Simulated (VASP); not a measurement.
# NaI (I4_1/amd) in VASP: further runs

The runs below take NaI through single point, with PBE+D2, PBE+TS.

Program: VASP 6.6.1. These are calculated values, not measurements. Logs are shortened: lines on timing, memory, paths and dates and some standing lists are left out, and cuts for length are marked.

**1. The cell of the first run**

The structure is tetragonal, space group I4_1/amd (No. 141). Conventional cell: a = 4.429 Å, b = 4.429 Å, c = 16.728 Å, α = 90.00°, β = 90.00°, γ = 90.00°. I (site symmetry -4m2) has 4 Na at 3.13 Å within 4.1 Å. Na (site symmetry -4m2) has 4 I at 3.13 Å within 4.1 Å.

**2. Single point, PBE+D2**

The input, INCAR:

```
  PREC = Accurate
  ENCUT = 520
  EDIFF = 1E-7
  ISMEAR = 0
  SIGMA = 0.02
  LREAL = False
  LASPH = True
  ALGO = Normal
  NELM = 100
  ISIF = 2
  LWAVE = False
  LCHARG = False
  IVDW = 1
```

The input, KPOINTS:

```
k-points
0
Gamma
  6 6 6
```

The input, POSCAR:

```
NaI
1.0
   -2.2145135000      2.2145135000      8.3637720000
    2.2145135000     -2.2145135000      8.3637720000
    2.2145135000      2.2145135000     -8.3637720000
I Na
2 2
Direct
    0.0000000000      0.0000000000      0.0000000000
    0.7500000000      0.2500000000      0.5000000000
    0.5000000000      0.5000000000      0.0000000000
    0.2500000000      0.7500000000      0.5000000000
```

Potentials or basis: VASP PAW PBE potentials, release 64 (I, Na_pv).

Command:

```sh
> cat potpaw_PBE.64/I/POTCAR potpaw_PBE.64/Na_pv/POTCAR > POTCAR
> mpirun -np 1 vasp_std > vasp.out
```

OUTCAR:

```text
PREC = Accurate
   ENCUT = 520
   EDIFF = 1E-7
   ISMEAR = 0
   LREAL = False
   LASPH = True
   NELM = 100
   ISIF = 2
   IVDW = 1
  IVDW =   1

 Found     30 irreducible k-points:

 Following reciprocal coordinates:
            Coordinates               Weight
  0.000000  0.000000  0.000000      1.000000
  0.166667 -0.000000  0.000000      8.000000
  0.333333  0.000000 -0.000000      8.000000
  0.500000  0.000000 -0.000000      4.000000
  0.166667  0.166667  0.000000      8.000000
  0.333333  0.166667  0.000000     16.000000
   k-points           NKPTS =     30   k-points in BZ     NKDIM =     30   number of bands    NBANDS=     18
   number of dos      NEDOS =    301   number of ions     NIONS =      4
   total plane-waves  NPLWV = 343000
   dimension x,y,z NGX =    70 NGY =   70 NGZ =   70
   dimension x,y,z NGXF=   140 NGYF=  140 NGZF=  140
   ions per type =               2   2
   NGX,Y,Z   is equivalent  to a cutoff of  13.03, 13.03, 13.03 a.u.
   NGXF,Y,Z  is equivalent  to a cutoff of  26.06, 26.06, 26.06 a.u.
 SYSTEM =  unknown system
   PREC   = accura    normal or accurate (medium, high low for compatibility)
   ISTART =      0    job   : 0-new  1-cont  2-samecut
   ICHARG =      2    charge: 1-file 2-atom 10-const
   ISPIN  =      1    spin polarized calculation?
   LNONCOLLINEAR =      F non collinear calculations
   LSORBIT =      F    spin-orbit coupling
   LASPH  =      T    aspherical Exc in radial PAW
   ENCUT  =  520.0 eV  38.22 Ry    6.18 a.u.  16.61 16.61 16.61*2*pi/ulx,y,z
   NELM   =    100;   NELMIN=  2; NELMDL= -5     # of ELM steps
   EDIFF  = 0.1E-06   stopping-criterion for ELM
   LREAL  =      F    real-space projection
   EDIFFG = 0.1E-05   stopping-criterion for IOM
   NSW    =      0    number of steps for IOM
   IBRION =     -1    ionic relax: 0-MD 1-quasi-New 2-CG
   NFREE  =      0    steps in history (QN), initial steepest desc. (CG)
   ISIF   =      2    stress and relaxation
   ISYM   =      2    0-nonsym 1-usesym 2-fastsym
   POTIM  = 0.5000    time-step for ionic-motion
   TEBEG  =    0.0;   TEEND  =   0.0 temperature during run

   SCALEE = 1.0000    scale energy and forces
   PSTRESS=    0.0 pullay stress
   NELECT =      28.0000    total number of electrons
   NUPDOWN=      -1.0000    fix difference up-down
   EMIN   =  10.00;   EMAX   =-10.00  energy-range for DOS
   EFERMI =   0.00;   METHOD = LEGACY
   ISMEAR =     0;   SIGMA  =   0.02  broadening in eV -4-tet -1-fermi 0-gaus
   EFERMI_NEDOS =   21; number of points for ismear=-14 and -15
   IALGO  =     38    algorithm
   IMIX   =      4    mixing-type and parameters
     AMIX     =   0.40;   BMIX     =  1.00
     AMIX_MAG =   1.60;   BMIX_MAG =  1.00
  volume/ion in A,a.u.               =      41.02       276.79
  Fermi-wavevector in a.u.,A,eV,Ry     =   0.908074  1.716011 11.219342  0.824598
  Thomas-Fermi vector in A             =   2.031957
   LORBIT       =      0    0 simple, 1 ext, 2 COOP (PROOUT), +10 PAW based schemes
   GGA     = PE    functional components
   LHFCALC =     F    Hartree Fock is set to
   AEXX    =    0.0000 exact exchange contribution
   IVDW    =     1    specifies the selected vdW correction
   LEPSILON=     F    determine dielectric tensor
   LRPA    =     F    only Hartree local field effects (RPA)

   CSHIFT  =0.1000    complex shift for real part using Kramers Kronig

   OMEGAMAX=  -1.0    maximum frequency
 non-spin polarized calculation
 Gauss-broadening in eV      SIGMA  =   0.02
  energy-cutoff  :      520.00
  volume of cell :      164.07
 maximum number of plane-waves:      4431
 NGX is ok and might be reduce to    70

 number of electron      28.0000003 magnetization

 Free energy of the ion-electron system (eV)
  ---------------------------------------------------
  ext. energy  EPLUGINS =         0.00000000
  ---------------------------------------------------
  free energy    TOTEN  =       -10.30218278 eV

  energy without entropy =      -10.30218278  energy(sigma->0) =      -10.30218278

 E-fermi :  -0.0513     XC(G=0):  -6.8414

 val. band max:       -0.1538609576   @ k =  -0.1667   0.1667   0.0000
 cond. band min:       2.9334916424   @ k =   0.0000   0.0000   0.0000
 fundamental gap:      3.0873525999
 Fermi energy:        -0.0513312923

 k-point     1 :       0.0000    0.0000    0.0000
  band No.  band energies     occupation
      1     -23.0382      2.00000
      2     -23.0367      2.00000
      3     -22.9832      2.00000
      4     -22.9832      2.00000
      5     -22.9832      2.00000
      6     -22.9832      2.00000
      7     -11.0344      2.00000
      8     -10.9016      2.00000
      9      -1.6271      2.00000
     10      -0.4939      2.00000
     11      -0.4939      2.00000
     12      -0.4717      2.00000
     13      -0.4717      2.00000
     14      -0.1944      2.00000
     15       2.9335      0.00000
     16       4.5603      0.00000
     17       5.8529      0.00000
     18       6.1758      0.00000

 k-point     2 :       0.1667   -0.0000    0.0000
  band No.  band energies     occupation
      1     -23.0380      2.00000
      2     -23.0367      2.00000
      3     -22.9843      2.00000
      4     -22.9843      2.00000
      5     -22.9831      2.00000
      6     -22.9830      2.00000
      7     -10.9882      2.00000
      8     -10.8689      2.00000
      9      -1.5156      2.00000
     10      -1.0412      2.00000
     11      -0.9528      2.00000
     12      -0.4794      2.00000
     13      -0.4215      2.00000
     14      -0.2059      2.00000
     15       3.5171      0.00000
     16       5.0485      0.00000
     17       5.8525      0.00000
     18       6.6148      0.00000

 k-point     3 :       0.3333    0.0000   -0.0000
  band No.  band energies     occupation
      1     -23.0377      2.00000
      2     -23.0367      2.00000
      3     -22.9865      2.00000
      4     -22.9864      2.00000
      5     -22.9827      2.00000
      6     -22.9825      2.00000
      7     -10.8890      2.00000
      8     -10.8041      2.00000
      9      -1.8650      2.00000
     10      -1.7228      2.00000
     11      -1.1633      2.00000
     12      -0.4290      2.00000
     13      -0.3380      2.00000
     14      -0.2836      2.00000
     15       4.4920      0.00000
     16       4.9990      0.00000
     17       5.8190      0.00000
     18       6.5041      0.00000

 k-point     4 :       0.5000    0.0000   -0.0000
  band No.  band energies     occupation
      1     -23.0375      2.00000
      2     -23.0368      2.00000
      3     -22.9876      2.00000
      4     -22.9875      2.00000
      5     -22.9825      2.00000
      6     -22.9823      2.00000
      7     -10.8341      2.00000
      8     -10.7740      2.00000
      9      -2.1958      2.00000
     10      -2.0176      2.00000
     11      -0.9599      2.00000
     12      -0.3995      2.00000
     13      -0.3731      2.00000
     14      -0.2981      2.00000
     15       4.5896      0.00000
     16       5.1474      0.00000
     17       5.8133      0.00000
     18       6.7223      0.00000

 k-point     5 :       0.1667    0.1667    0.0000
  band No.  band energies     occupation
      1     -23.0379      2.00000
      2     -23.0367      2.00000
      3     -22.9842      2.00000
      4     -22.9842      2.00000
      5     -22.9840      2.00000
      6     -22.9839      2.00000
      7     -10.9413      2.00000
      8     -10.8422      2.00000
      9      -1.3868      2.00000
     10      -1.0944      2.00000
     11      -0.9856      2.00000
     12      -0.8578      2.00000
     13      -0.8035      2.00000
     14      -0.2482      2.00000
     15       4.0976      0.00000
     16       5.3928      0.00000
     17       5.9778      0.00000
     18       6.8777      0.00000

 k-point     6 :       0.3333    0.1667    0.0000
  band No.  band energies     occupation
      1     -23.0375      2.00000
      2     -23.0368      2.00000
      3     -22.9863      2.00000
      4     -22.9861      2.00000
      5     -22.9837      2.00000
      6     -22.9835      2.00000
      7     -10.8475      2.00000
      8     -10.7833      2.00000
      9      -1.7918      2.00000
     10      -1.6475      2.00000
     11      -1.0304      2.00000
     12      -0.8830      2.00000
     13      -0.7218      2.00000
     14      -0.3163      2.00000
     15       4.7922      0.00000
     16       5.1455      0.00000
     17       6.0284      0.00000
     18       6.5926      0.00000

 [... further k-points ...]

------------------------ aborting loop because EDIFF is reached ----------------------------------------

  DFT-D2 method for vdW energy calculation

  Number of pair interactions contributing to vdW energy:   31708

  Edisp (eV):   -1.04533

  FORCE on cell =-STRESS in cart. coord.  units (eV):
  Direction    XX          YY          ZZ          XY          YZ          ZX
  --------------------------------------------------------------------------------------
  -------------------------------------------------------------------------------------
  Total      -0.40831    -0.40831    -0.92222     0.00000     0.00000     0.00000
  in kB      -3.98734    -3.98734    -9.00586     0.00000     0.00000     0.00000
  external pressure =       -5.66 kB  Pullay stress =        0.00 kB

 VOLUME and BASIS-vectors are now :
 -----------------------------------------------------------------------------
  energy-cutoff  :      520.00
  volume of cell :      164.07
      direct lattice vectors                 reciprocal lattice vectors
    -2.214513500  2.214513500  8.363772000     0.000000000  0.225783225  0.059781639
     2.214513500 -2.214513500  8.363772000     0.225783225  0.000000000  0.059781639
     2.214513500  2.214513500 -8.363772000     0.225783225  0.225783225  0.000000000

 POSITION                                       TOTAL-FORCE (eV/Angst)
 -----------------------------------------------------------------------------------
      0.00000      0.00000      0.00000        -0.000000     -0.000000     -0.000000
      0.00000      2.21451      4.18189         0.000000      0.000000      0.000000
      0.00000      0.00000      8.36377        -0.000000      0.000000      0.000000
      2.21451      0.00000      4.18189         0.000000      0.000000     -0.000000
 -----------------------------------------------------------------------------------
    total drift:                                0.000000     -0.000000      0.000000

  FREE ENERGIE OF THE ION-ELECTRON SYSTEM (eV)
  ---------------------------------------------------
  free  energy   TOTEN  =       -11.3475145864 eV

  energy  without entropy=      -11.3475145864  energy(sigma->0) =      -11.34751459
```

Run time: 4.2 min. Hardware: 1 thread of Intel Xeon Platinum 8488C (Sapphire Rapids), shared host; peak memory 0.65 GiB.

What came out:

| Property | Result |
| --- | --- |
| Free energy | -11.3475 eV |
| Pressure | -0.6 GPa |
| Band gap on the k mesh | 3.09 eV (least direct gap 3.13 eV) |
| Dispersion energy per atom | -0.261 eV |

Caveat: spin-orbit coupling is left out, which moves the levels of the heavy elements. A k mesh can miss the band edges.

(Part 1 of 2 ends here.)
